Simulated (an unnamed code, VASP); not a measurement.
# One calculation of La, two programs

```
La
1.0
     3.76478    0.00000    0.00000
    -1.88239    3.26039    0.00000
     0.00000    0.00000   12.09301
La
4
Direct
  0.00000 0.00000 0.00000
  0.00000 0.00000 0.50000
  0.33333 0.66667 0.75000
  0.66667 0.33333 0.25000
```

Alike in both runs: task single point; functional PBE; k mesh 16 × 16 × 5; occupations fermi-dirac, width 0.05 eV; no spin polarisation.

|  | VASP | unnamed code |
| --- | --- | --- |
| version | VASP 6.6.1 | unnamed code |
| potentials or method | VASP PAW PBE potentials, release 64 (La), cutoff 520 eV | all-electron LAPW, scalar-relativistic |

The unnamed code gave:

- pressure (GPa): 0.0

Problem. Estimate VASP's values.

Solution. Pressure (GPa): 0.1.

The unnamed code ran all-electron here, and VASP with PAW potentials.

Spin-orbit coupling is off throughout.

Time and hardware:

|  | VASP | unnamed code |
| --- | --- | --- |
| wall time | not given | 31 s |
| run on | 1 core | 4 threads |
| processor | Intel Xeon Platinum 8488C (Sapphire Rapids) | Arm Neoverse V1 |
| launch command | `mpirun -np 1 vasp_std > vasp.out` | `dft run input.yaml --threads 4 --pin off --max-ram 10240MiB --backend cpu --events-out ev --progress --plain --runs-dir out` |

Each time is that of a single run on a shared host, so it is rough. A time includes anything else that the run computed. The unnamed code was a development build.
